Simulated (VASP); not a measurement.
# Rh12CO in VASP: single point with PBE

Aim: the single point of Rh12CO with PBE.

Everything below comes from runs of VASP 6.6.1. Logs are shortened: lines on timing, memory, paths and dates and some standing lists are left out, and cuts for length are marked.

### 1 The cell of the first run

The cell holds a slab with vacuum, 14 atoms: a = 5.416 Å, b = 5.416 Å, c = 22.296 Å, α = 90.00°, β = 90.00°, γ = 120.00°.

### 2 Single point, PBE

INCAR

```
PREC = Accurate ; ENCUT = 520
EDIFF = 1E-6 ; ISMEAR = 0
SIGMA = 0.1 ; LREAL = False
LASPH = True ; NELM = 100
ALGO = Normal ; ISIF = 2
LWAVE = False ; LCHARG = True
LDIPOL = True ; IDIPOL = 3
DIPOL = 0.5 0.5 0.301 ; GGA = PE
LELF = True ; LVHAR = True
LVACPOTAV = True ; NBANDS = 108
```

KPOINTS

```
regular mesh
0
Gamma
  6 6 1
```

POSCAR

```
Rh12CO
1.0
    5.4163401145      0.0000000000      0.0000000000
   -2.7081700572      4.6906881347      0.0000000000
    0.0000000000      0.0000000000     22.2964585464
Rh C O
12 1 1
Direct
    0.3333333333      0.1666666667      0.1794006879
    0.3333333333      0.6666666667      0.1794006879
    0.8333333333      0.1666666667      0.1794006879
    0.8333333333      0.6666666667      0.1794006879
    0.1666666667      0.3333333333      0.2757740067
    0.1666666667      0.8333333333      0.2757740067
    0.6666666667      0.3333333333      0.2757740067
    0.6666666667      0.8333333333      0.2757740067
    0.0000000000      0.0000000000      0.3720975925
    0.0000000000      0.5000000000      0.3720975925
    0.5000000000      0.0000000000      0.3720975925
    0.5000000000      0.5000000000      0.3720975925
    0.5000000000      0.2500000000      0.4514823969
    0.2527015298      0.1263535327      0.4514823969
```

Potentials or basis: VASP PAW PBE potentials, release 64 (Rh_pv, C, O).

Started as:

```sh
$ cat potpaw_PBE.64/Rh_pv/POTCAR potpaw_PBE.64/C/POTCAR potpaw_PBE.64/O/POTCAR > POTCAR
$ mpirun -np 1 vasp_std > vasp.out
```

OUTCAR:

```text
PREC = Accurate
   ENCUT = 520
   EDIFF = 1E-6
   ISMEAR = 0
   LREAL = False
   LASPH = True
   NELM = 100
   ISIF = 2
   GGA = PE

 ion  position               nearest neighbor table
   1  0.333  0.167  0.179-   5 2.66   6 2.66   7 2.66   2 2.71   2 2.71   3 2.71   3 2.71   4 2.71
                             4 2.71
   2  0.333  0.667  0.179-   6 2.66   5 2.66   8 2.66   1 2.71   1 2.71   4 2.71   4 2.71   3 2.71
                             3 2.71
   3  0.833  0.167  0.179-   7 2.66   8 2.66   5 2.66   4 2.71   4 2.71   1 2.71   1 2.71   2 2.71
                             2 2.71
   4  0.833  0.667  0.179-   8 2.66   7 2.66   6 2.66   3 2.71   3 2.71   2 2.71   2 2.71   1 2.71
                             1 2.71
   5  0.167  0.333  0.276-   9 2.66  12 2.66  10 2.66   1 2.66   2 2.66   3 2.66   6 2.71   6 2.71
                             7 2.71   7 2.71   8 2.71   8 2.71
   6  0.167  0.833  0.276-  10 2.66  11 2.66   9 2.66   2 2.66   1 2.66   4 2.66   5 2.71   5 2.71
                             8 2.71   8 2.71   7 2.71   7 2.71
   7  0.667  0.333  0.276-  11 2.66  10 2.66  12 2.66   3 2.66   4 2.66   1 2.66   8 2.71   8 2.71
                             5 2.71   5 2.71   6 2.71   6 2.71
   8  0.667  0.833  0.276-  12 2.66   9 2.66  11 2.66   4 2.66   3 2.66   2 2.66   7 2.71   7 2.71
                             6 2.71   6 2.71   5 2.71   5 2.71
   9  0.000  0.000  0.372-  14 2.13   5 2.66   8 2.66   6 2.66  10 2.71  10 2.71  11 2.71  11 2.71
                            12 2.71  12 2.71
  10  0.000  0.500  0.372-   6 2.66   7 2.66   5 2.66   9 2.71   9 2.71  12 2.71  12 2.71  11 2.71
                            11 2.71
  11  0.500  0.000  0.372-  13 2.23  14 2.51   7 2.66   6 2.66   8 2.66  12 2.71  12 2.71   9 2.71
                             9 2.71  10 2.71  10 2.71
  12  0.500  0.500  0.372-  13 2.23  14 2.51   8 2.66   5 2.66   7 2.66  11 2.71  11 2.71  10 2.71
                            10 2.71   9 2.71   9 2.71
  13  0.500  0.250  0.451-  14 1.16  12 2.23  11 2.23
  14  0.253  0.126  0.451-  13 1.16   9 2.13  12 2.51  11 2.51

  LATTYP: Found a hexagonal cell.
 ALAT       =     5.4163401145
 C/A-ratio  =     4.1165174408

  Lattice vectors:

 A1 = (   5.4163401145,   0.0000000000,   0.0000000000)
 A2 = (  -2.7081700572,   4.6906881347,   0.0000000000)
 A3 = (   0.0000000000,   0.0000000000,  22.2964585464)

Analysis of symmetry for initial positions (statically):
=====================================================================
 Subroutine PRICEL returns:
 Original cell was already a primitive cell.

 Routine SETGRP: Setting up the symmetry group for a
 hexagonal supercell.

 Subroutine GETGRP returns: Found  2 space group operations
 (whereof  2 operations were pure point group operations)
 out of a pool of 24 trial point group operations.

The static configuration has the point symmetry C_1h.

Analysis of symmetry for dynamics (positions and initial velocities):
[... 149 lines left out ...]
   LHFCALC =     F    Hartree Fock is set to
   AEXX    =    0.0000 exact exchange contribution
   IVDW    =     0    specifies the selected vdW correction
   LEPSILON=     F    determine dielectric tensor
   LRPA    =     F    only Hartree local field effects (RPA)
 non-spin polarized calculation
 Gauss-broadening in eV      SIGMA  =   0.10
  energy-cutoff  :      520.00
  volume of cell :      566.47
 maximum number of plane-waves:     15300
   NGX = 21   NGY = 21   NGZ = 83

 dipolmoment           0.000000      0.000000      0.319394 electrons x Angstroem

 number of electron     190.0000017 magnetization

 dipolmoment           0.000000      0.000000     -0.009586 electrons x Angstroem

 Free energy of the ion-electron system (eV)
  ---------------------------------------------------
  ext. energy  EPLUGINS =         0.00000000
  ---------------------------------------------------
  free energy    TOTEN  =       -95.03783084 eV

  energy without entropy =      -94.92928588  energy(sigma->0) =      -94.98355836

 E-fermi :   0.2762     XC(G=0):  -5.2336

 val. band max:        0.2718080888   @ k =  -0.1667   0.3333   0.0000
 cond. band min:       0.2860327251   @ k =  -0.1667   0.5000   0.0000
 fundamental gap:      0.0142246363
 Fermi energy:         0.2761723660

 k-point     1 :       0.0000    0.0000    0.0000
  band No.  band energies     occupation
      1     -46.8363      2.00000
      2     -46.8226      2.00000
      3     -46.8052      2.00000
      4     -46.7587      2.00000
      5     -46.6782      2.00000
      6     -46.6595      2.00000
[... 1419 lines left out ...]
    106       1.0181      0.00000
    107       1.7564      0.00000
 [bands above 107 left out]

------------------------ aborting loop because EDIFF is reached ----------------------------------------

  FORCE on cell =-STRESS in cart. coord.  units (eV):
  Direction    XX          YY          ZZ          XY          YZ          ZX
  --------------------------------------------------------------------------------------
  -------------------------------------------------------------------------------------
  Total        2.0077051     -1.3051192      3.6414861      2.8689900     -0.2734001     -0.4735444
  in kB        5.6784804     -3.6913257     10.2993747      8.1144902     -0.7732695     -1.3393464
  external PRESSURE =       4.0955098 kB  Pullay stress =       0.0000000 kB

 VOLUME and BASIS-vectors are now :
 -----------------------------------------------------------------------------
  energy-cutoff  :      520.00
  volume of cell :      566.47
      direct lattice vectors                 reciprocal lattice vectors
     5.416340114  0.000000000  0.000000000     0.184626515  0.106594168  0.000000000
    -2.708170057  4.690688135  0.000000000     0.000000000  0.213188336  0.000000000
     0.000000000  0.000000000 22.296458546     0.000000000  0.000000000  0.044850172

 POSITION                                       TOTAL-FORCE (eV/Angst)
 -----------------------------------------------------------------------------------
      1.35409      0.78178      4.00000         0.005502      0.003176     -0.053845
     -0.00000      3.12713      4.00000        -0.094125     -0.054343     -0.057826
      4.06226      0.78178      4.00000        -0.045504      0.021557     -0.046347
      2.70817      3.12713      4.00000        -0.004083     -0.050186     -0.046347
      0.00000      1.56356      6.14878        -0.021874      0.017356     -0.200387
     -1.35409      3.90891      6.14878         0.004093     -0.027621     -0.200387
      2.70817      1.56356      6.14878         0.029605      0.017093     -0.306310
      1.35409      3.90891      6.14878         0.161620      0.093311      0.303011
      0.00000      0.00000      8.29646        -0.722258     -0.416996     -0.526800
     -1.35409      2.34534      8.29646         0.032593      0.018817     -0.197476
      2.70817      0.00000      8.29646         0.832102     -0.229267      0.094485
      1.35409      2.34534      8.29646         0.217500      0.835255      0.094485
      2.03113      1.17267     10.06646         3.950243      2.280674     -1.310651
      1.02653      0.59269     10.06646        -4.345415     -2.508826      2.454395
 -----------------------------------------------------------------------------------
    total drift:                                0.009872     -0.020077      0.000574

  FREE ENERGIE OF THE ION-ELECTRON SYSTEM (eV)
  ---------------------------------------------------
  free  energy   TOTEN  =       -95.0378308385 eV

  energy  without entropy=      -94.9292858771  energy(sigma->0) =      -94.98355836

 vacuum level on the upper side and lower side of the slab         5.184         5.253
```

OSZICAR:

```text
N       E                     dE             d eps       ncg     rms          rms(c)
DAV:   1     0.191667241089E+04    0.19167E+04   -0.11957E+05  3664   0.165E+03
DAV:   2    -0.208272594487E+02   -0.19375E+04   -0.18897E+04  3104   0.473E+02
DAV:   3    -0.978925725813E+02   -0.77065E+02   -0.72613E+02  3360   0.900E+01
[... 27 lines left out ...]
DAV:  31    -0.950378152803E+02   -0.75513E-05   -0.53167E-07  1756   0.165E-03    0.177E-03
DAV:  32    -0.950378240619E+02   -0.87816E-05   -0.26701E-07  1624   0.159E-03    0.644E-04
DAV:  33    -0.950378276285E+02   -0.35666E-05   -0.10737E-07  1556   0.775E-04    0.584E-04
DAV:  34    -0.950378300412E+02   -0.24126E-05   -0.11345E-07  1588   0.577E-04    0.493E-04
DAV:  35    -0.950378308385E+02   -0.79731E-06   -0.42177E-08  1512   0.395E-04
   1 F= -.95037831E+02 E0= -.94983558E+02  d E =-.108545E+00
```

stdout:

```text
POSCAR found type information on POSCAR RhC O
 POSCAR found :  3 types and      14 ions
 scaLAPACK will be used
 LDA part: xc-table for (Slater+PW92), standard interpolation
 POSCAR, INCAR and KPOINTS ok, starting setup
 FFT: planning ... GRIDC
 FFT: planning ... GRID_SOFT
 FFT: planning ... GRID
 WAVECAR not read
 entering main loop
 -----------------------------------------------------------------------------
|                                                                             |
|           W    W    AA    RRRRR   N    N  II  N    N   GGGG   !!!           |
|           W    W   A  A   R    R  NN   N  II  NN   N  G    G  !!!           |
|           W    W  A    A  R    R  N N  N  II  N N  N  G       !!!           |
|           W WW W  AAAAAA  RRRRR   N  N N  II  N  N N  G  GGG   !            |
|           WW  WW  A    A  R   R   N   NN  II  N   NN  G    G                |
|           W    W  A    A  R    R  N    N  II  N    N   GGGG   !!!           |
|                                                                             |
|     Did not find any points to average over, which means that no vacuum     |
|     field-free region was found. Please increase the size of  your cell     |
|     in the dimension of the dipole correction to obtain accurate            |
|     workfunction values.                                                    |
|                                                                             |
 -----------------------------------------------------------------------------
```

Run time: 25 min. Hardware: 1 thread of Intel Xeon 6975P-C (Granite Rapids), shared host; peak memory 0.92 GiB.

What came out:

- Free energy: -95.0378 eV
- Largest force: 5.586 eV/Å
- Band gap on the k mesh: zero (bands 95 and 96 overlap by 0.86 eV)

Forces on the atoms (eV/Å):
```
Rh   0.006  0.003 -0.054
Rh  -0.094 -0.054 -0.058
Rh  -0.046  0.022 -0.046
Rh  -0.004 -0.050 -0.046
Rh  -0.022  0.017 -0.200
Rh   0.004 -0.028 -0.200
Rh   0.030  0.017 -0.306
Rh   0.162  0.093  0.303
Rh  -0.722 -0.417 -0.527
Rh   0.033  0.019 -0.197
Rh   0.832 -0.229  0.094
Rh   0.217  0.835  0.094
C    3.950  2.281 -1.311
O   -4.345 -2.509  2.454
```
